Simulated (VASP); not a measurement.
# Nb (Im-3m) in VASP: single point with LDA

Aim: the single point of Nb with LDA.

All numbers are computed with VASP 6.6.1; they aren't measurements. Logs are shortened: lines on timing, memory, paths and dates and some standing lists are left out, and cuts for length are marked.

**1. The cell of the first run**

It takes space group Im-3m (No. 229, cubic). Conventional cell: a = 3.309 Å, b = 3.309 Å, c = 3.309 Å, α = 90.00°, β = 90.00°, γ = 90.00°. Within 3.8 Å of Nb (site symmetry m-3m) lie 14 Nb at 2.87 to 3.31 Å.

**2. Single point, LDA**

Input file INCAR:

```
  ALGO = Normal
  EDIFF = 1E-6
  ENCUT = 500
  GGA = CA
  GGA_COMPAT = F
  ISIF = 2
  ISMEAR = 1
  LASPH = T
  LCHARG = T
  LELF = T
  LREAL = F
  LVHAR = T
  LWAVE = F
  NBANDS = 118
  NELM = 120
  PREC = Accurate
  SIGMA = 0.1
```

Input file KPOINTS:

```
k-points
0
Gamma
  3 3 3
```

Input file POSCAR:

```
Nb
1.0
    6.6171497896      0.0000000000      0.0000000000
    0.0000000000      6.6171497896      0.0000000000
    0.0000000000      0.0000000000      6.6171497896
Nb
16
Direct
    0.0000000000      0.0000000000      0.0000000000
    0.2500000000      0.2500000000      0.2500000000
    0.0000000000      0.0000000000      0.5000000000
    0.2500000000      0.2500000000      0.7500000000
    0.0000000000      0.5000000000      0.0000000000
    0.2500000000      0.7500000000      0.2500000000
    0.0000000000      0.5000000000      0.5000000000
    0.2500000000      0.7500000000      0.7500000000
    0.5000000000      0.0000000000      0.0000000000
    0.7500000000      0.2500000000      0.2500000000
    0.5000000000      0.0000000000      0.5000000000
    0.7500000000      0.2500000000      0.7500000000
    0.5000000000      0.5000000000      0.0000000000
    0.7500000000      0.7500000000      0.2500000000
    0.5000000000      0.5000000000      0.5000000000
    0.7500000000      0.7500000000      0.7500000000
```

Potentials or basis: VASP PAW LDA potentials, release 64 (Nb_sv).

Command:

```
> cat potpaw_LDA.64/Nb_sv/POTCAR > POTCAR
> mpirun -np 1 vasp_std > vasp.out
```

OUTCAR:

```text
EDIFF = 1E-6
   ENCUT = 500
   GGA = CA
   ISIF = 2
   ISMEAR = 1
   LASPH = T
   LREAL = F
   NELM = 120
   PREC = Accurate

 ion  position               nearest neighbor table
   1  0.000  0.000  0.000-   2 2.87   4 2.87   6 2.87   8 2.87  10 2.87  12 2.87  14 2.87  16 2.87

   2  0.250  0.250  0.250-   1 2.87   3 2.87   5 2.87   7 2.87   9 2.87  11 2.87  13 2.87  15 2.87

   3  0.000  0.000  0.500-   2 2.87   4 2.87   6 2.87   8 2.87  10 2.87  12 2.87  14 2.87  16 2.87

   4  0.250  0.250  0.750-   1 2.87   3 2.87   5 2.87   7 2.87   9 2.87  11 2.87  13 2.87  15 2.87

   5  0.000  0.500  0.000-   2 2.87   4 2.87   6 2.87   8 2.87  10 2.87  12 2.87  14 2.87  16 2.87

   6  0.250  0.750  0.250-   1 2.87   3 2.87   5 2.87   7 2.87   9 2.87  11 2.87  13 2.87  15 2.87

   7  0.000  0.500  0.500-   2 2.87   4 2.87   6 2.87   8 2.87  10 2.87  12 2.87  14 2.87  16 2.87

   8  0.250  0.750  0.750-   1 2.87   3 2.87   5 2.87   7 2.87   9 2.87  11 2.87  13 2.87  15 2.87

   9  0.500  0.000  0.000-   2 2.87   4 2.87   6 2.87   8 2.87  10 2.87  12 2.87  14 2.87  16 2.87

  10  0.750  0.250  0.250-   1 2.87   3 2.87   5 2.87   7 2.87   9 2.87  11 2.87  13 2.87  15 2.87

  11  0.500  0.000  0.500-   2 2.87   4 2.87   6 2.87   8 2.87  10 2.87  12 2.87  14 2.87  16 2.87

  12  0.750  0.250  0.750-   1 2.87   3 2.87   5 2.87   7 2.87   9 2.87  11 2.87  13 2.87  15 2.87

  13  0.500  0.500  0.000-   2 2.87   4 2.87   6 2.87   8 2.87  10 2.87  12 2.87  14 2.87  16 2.87

  14  0.750  0.750  0.250-   1 2.87   3 2.87   5 2.87   7 2.87   9 2.87  11 2.87  13 2.87  15 2.87

  15  0.500  0.500  0.500-   2 2.87   4 2.87   6 2.87   8 2.87  10 2.87  12 2.87  14 2.87  16 2.87

  16  0.750  0.750  0.750-   1 2.87   3 2.87   5 2.87   7 2.87   9 2.87  11 2.87  13 2.87  15 2.87

  LATTYP: Found a simple cubic cell.
 ALAT       =     6.6171497896

  Lattice vectors:

 A1 = (   6.6171497896,   0.0000000000,   0.0000000000)
 A2 = (   0.0000000000,   6.6171497896,   0.0000000000)
 A3 = (   0.0000000000,   0.0000000000,   6.6171497896)

Analysis of symmetry for initial positions (statically):
=====================================================================
 Subroutine PRICEL returns following result:

  LATTYP: Found a body centered cubic cell.
 ALAT       =     3.3085748948

  Lattice vectors:

 A1 = (   1.6542874474,   1.6542874474,  -1.6542874474)
 A2 = (  -1.6542874474,   1.6542874474,   1.6542874474)
 A3 = (   1.6542874474,  -1.6542874474,   1.6542874474)

  16 primitive cells build up your supercell.

 Routine SETGRP: Setting up the symmetry group for a
 simple cubic supercell.

 Subroutine GETGRP returns: Found 48 space group operations
 (whereof 48 operations were pure point group operations)
 out of a pool of 48 trial point group operations.

The static configuration has the point symmetry O_h .

Analysis of symmetry for dynamics (positions and initial velocities):
=====================================================================
 Subroutine PRICEL returns following result:

  LATTYP: Found a body centered cubic cell.
 ALAT       =     3.3085748948

  Lattice vectors:

 A1 = (   1.6542874474,   1.6542874474,  -1.6542874474)
 A2 = (  -1.6542874474,   1.6542874474,   1.6542874474)
 A3 = (   1.6542874474,  -1.6542874474,   1.6542874474)

  16 primitive cells build up your supercell.

 Routine SETGRP: Setting up the symmetry group for a
 simple cubic supercell.

 Subroutine GETGRP returns: Found 48 space group operations
 (whereof 48 operations were pure point group operations)
 out of a pool of 48 trial point group operations.

The dynamic configuration has the point symmetry O_h .

 Subroutine INISYM returns: Found 48 space group operations
 (whereof 48 operations are pure point group operations),
 and found    16 'primitive' translations

----------------------------------------------------------------------------------------

                                     Primitive cell

  volume of cell :      18.1089

  direct lattice vectors                    reciprocal lattice vectors
     1.654287447  1.654287447 -1.654287447     0.302244934  0.302244934  0.000000000
    -1.654287447  1.654287447  1.654287447    -0.000000000  0.302244934  0.302244934
     1.654287447 -1.654287447  1.654287447     0.302244934  0.000000000  0.302244934

  length of vectors
     2.865309909  2.865309909  2.865309909     0.427438885  0.427438885  0.427438885

  position of ions in fractional coordinates (direct lattice)
     0.000000000  0.000000000  0.000000000

  ion indices of the primitive-cell ions
   primitive index   ion index
                 1           1

----------------------------------------------------------------------------------------

 KPOINTS: k-points

Automatic generation of k-mesh.
 Grid dimensions read from file:
 generate k-points for:    3    3    3

 Generating k-lattice:

  Cartesian coordinates                     Fractional coordinates (reciprocal lattice)
     0.050374156  0.000000000  0.000000000     0.333333333  0.000000000  0.000000000
     0.000000000  0.050374156  0.000000000     0.000000000  0.333333333  0.000000000
     0.000000000  0.000000000  0.050374156     0.000000000  0.000000000  0.333333333

  Length of vectors
     0.050374156  0.050374156  0.050374156

  Shift w.r.t. Gamma in fractional coordinates (k-lattice)
     0.000000000  0.000000000  0.000000000

 Subroutine IBZKPT returns following result:
 ===========================================

 Found      4 irreducible k-points:

 Following reciprocal coordinates:
            Coordinates               Weight
  0.000000  0.000000  0.000000      1.000000
  0.333333  0.000000  0.000000      6.000000
  0.333333  0.333333  0.000000     12.000000
  0.333333  0.333333  0.333333      8.000000
   k-points           NKPTS =      4   k-points in BZ     NKDIM =      4   number of bands    NBANDS=    118
   number of dos      NEDOS =    301   number of ions     NIONS =     16
   total plane-waves  NPLWV = 110592
   dimension x,y,z NGX =    48 NGY =   48 NGZ =   48
   dimension x,y,z NGXF=    96 NGYF=   96 NGZF=   96
   ions per type =              16
   NGX,Y,Z   is equivalent  to a cutoff of  12.06, 12.06, 12.06 a.u.
   NGXF,Y,Z  is equivalent  to a cutoff of  24.12, 24.12, 24.12 a.u.
 SYSTEM =  unknown system
   PREC   = accura    normal or accurate (medium, high low for compatibility)
   ISTART =      0    job   : 0-new  1-cont  2-samecut
   ICHARG =      2    charge: 1-file 2-atom 10-const
   ISPIN  =      1    spin polarized calculation?
   LNONCOLLINEAR =      F non collinear calculations
   LSORBIT =      F    spin-orbit coupling
   LASPH  =      T    aspherical Exc in radial PAW
   ENCUT  =  500.0 eV  36.75 Ry    6.06 a.u.  12.06 12.06 12.06*2*pi/ulx,y,z
   NELM   =    120;   NELMIN=  2; NELMDL= -5     # of ELM steps
   EDIFF  = 0.1E-05   stopping-criterion for ELM
   LREAL  =      F    real-space projection
   EDIFFG = 0.1E-04   stopping-criterion for IOM
   NSW    =      0    number of steps for IOM
   IBRION =     -1    ionic relax: 0-MD 1-quasi-New 2-CG
   NFREE  =      0    steps in history (QN), initial steepest desc. (CG)
   ISIF   =      2    stress and relaxation
   ISYM   =      2    0-nonsym 1-usesym 2-fastsym
   POTIM  = 0.5000    time-step for ionic-motion
   TEBEG  =    0.0;   TEEND  =   0.0 temperature during run
   PSTRESS=    0.0 pullay stress
   NELECT =     208.0000    total number of electrons
   NUPDOWN=      -1.0000    fix difference up-down
   EMIN   =  10.00;   EMAX   =-10.00  energy-range for DOS
   EFERMI =   0.00;   METHOD = LEGACY
   ISMEAR =     1;   SIGMA  =   0.10  broadening in eV -4-tet -1-fermi 0-gaus
   EFERMI_NEDOS =   21; number of points for ismear=-14 and -15
   IALGO  =     38    algorithm
   IMIX   =      4    mixing-type and parameters
     AMIX     =   0.40;   BMIX     =  1.00
     AMIX_MAG =   1.60;   BMIX_MAG =  1.00
  volume/ion in A,a.u.               =      18.11       122.21
  Fermi-wavevector in a.u.,A,eV,Ry     =   1.465857  2.770068 29.235343  2.148737
  Thomas-Fermi vector in A             =   2.581664
   LORBIT       =      0    0 simple, 1 ext, 2 COOP (PROOUT), +10 PAW based schemes
   GGA     = CA    functional components
   LHFCALC =     F    Hartree Fock is set to
   AEXX    =    0.0000 exact exchange contribution
   IVDW    =     0    specifies the selected vdW correction
   LEPSILON=     F    determine dielectric tensor
   LRPA    =     F    only Hartree local field effects (RPA)
 non-spin polarized calculation
 Methfessel and Paxton  Order N= 1 SIGMA  =   0.10
  energy-cutoff  :      500.00
  volume of cell :      289.74
 maximum number of plane-waves:      7368
   NGX = 25   NGY = 25   NGZ = 25

 number of electron     207.9999983 magnetization

 Free energy of the ion-electron system (eV)
  ---------------------------------------------------
  ext. energy  EPLUGINS =         0.00000000
  ---------------------------------------------------
  free energy    TOTEN  =      -179.91350898 eV

  energy without entropy =     -179.92772691  energy(sigma->0) =     -179.91824829

 E-fermi :  10.8240     XC(G=0): -12.6837

 val. band max:       10.7610911391   @ k =   0.3333   0.3333   0.0000
 cond. band min:      10.8855911296   @ k =   0.3333   0.0000   0.0000
 fundamental gap:      0.1244999905
 Fermi energy:        10.8239639766

 k-point     1 :       0.0000    0.0000    0.0000
  band No.  band energies     occupation
      1     -43.1297      2.00000
      2     -42.9037      2.00000
      3     -42.9037      2.00000
      4     -42.9037      2.00000
      5     -42.9037      2.00000
      6     -42.9037      2.00000
[... 108 lines left out ...]
    115      13.2343      0.00000
    116      13.2409      0.00000

 k-point     2 :       0.3333    0.0000    0.0000
  band No.  band energies     occupation
      1     -43.0977      2.00000
      2     -43.0129      2.00000
      3     -42.8985      2.00000
      4     -42.8985      2.00000
      5     -42.8985      2.00000
      6     -42.8985      2.00000
[... 108 lines left out ...]
    115      12.6377     -0.00000
    116      12.6393     -0.00000

 k-point     3 :       0.3333    0.3333    0.0000
  band No.  band energies     occupation
      1     -43.0691      2.00000
      2     -42.9940      2.00000
      3     -42.9940      2.00000
      4     -42.9458      2.00000
      5     -42.8934      2.00000
      6     -42.8934      2.00000
[... 108 lines left out ...]
    115      12.7567     -0.00000
    116      12.8831      0.00000

 k-point     4 :       0.3333    0.3333    0.3333
  band No.  band energies     occupation
      1     -43.0436      2.00000
      2     -42.9769      2.00000
      3     -42.9769      2.00000
      4     -42.9769      2.00000
      5     -42.9338      2.00000
      6     -42.9338      2.00000
[... 108 lines left out ...]
    115      13.3471      0.00000
    116      13.4547      0.00000
 [bands above 116 left out]

------------------------ aborting loop because EDIFF is reached ----------------------------------------

  FORCE on cell =-STRESS in cart. coord.  units (eV):
  Direction    XX          YY          ZZ          XY          YZ          ZX
  --------------------------------------------------------------------------------------
  -------------------------------------------------------------------------------------
  Total      -20.2988931    -20.2988931    -20.2988931     -0.0000000      0.0000000      0.0000000
  in kB     -112.2457849   -112.2457849   -112.2457849     -0.0000000      0.0000000      0.0000000
  external PRESSURE =    -112.2457849 kB  Pullay stress =       0.0000000 kB

 VOLUME and BASIS-vectors are now :
 -----------------------------------------------------------------------------
  energy-cutoff  :      500.00
  volume of cell :      289.74
      direct lattice vectors                 reciprocal lattice vectors
     6.617149790  0.000000000  0.000000000     0.151122467  0.000000000  0.000000000
     0.000000000  6.617149790  0.000000000     0.000000000  0.151122467  0.000000000
     0.000000000  0.000000000  6.617149790     0.000000000  0.000000000  0.151122467

 POSITION                                       TOTAL-FORCE (eV/Angst)
 -----------------------------------------------------------------------------------
      0.00000      0.00000      0.00000        -0.000000      0.000000     -0.000000
      1.65429      1.65429      1.65429         0.000000      0.000000     -0.000000
      0.00000      0.00000      3.30857         0.000000     -0.000000      0.000000
      1.65429      1.65429      4.96286        -0.000000      0.000000      0.000000
      0.00000      3.30857      0.00000        -0.000000      0.000000      0.000000
      1.65429      4.96286      1.65429        -0.000000      0.000000     -0.000000
[... 8 lines left out ...]
      3.30857      3.30857      3.30857        -0.000000     -0.000000     -0.000000
      4.96286      4.96286      4.96286        -0.000000     -0.000000      0.000000
 -----------------------------------------------------------------------------------
    total drift:                                0.000000      0.000000      0.000000

  FREE ENERGIE OF THE ION-ELECTRON SYSTEM (eV)
  ---------------------------------------------------
  free  energy   TOTEN  =      -179.9135089835 eV

  energy  without entropy=     -179.9277269149  energy(sigma->0) =     -179.91824829
```

Wall time 2.5 min (1 thread of Intel Xeon 8481C, shared host); peak memory 0.29 GiB.

Results:

```yaml
Free_energy: -179.9135 eV
Pressure: -11.2 GPa
Band_gap_on_the_k_mesh: zero (bands 104 and 105 overlap by 1.41 eV)
```

Levels at points of the mesh, in eV from the Fermi level:
```csv
k point,band 97,band 98,band 99,band 100,band 101,band 102,band 103,band 104
"(0.00, 0.00, 0.00)",-0.98,0.45,0.45,0.45,1.05,1.05,1.05,1.05
```

Caveat: the cell stands under tension.

The gap in the log of VASP goes by the Fermi energy; the results here count the filled bands.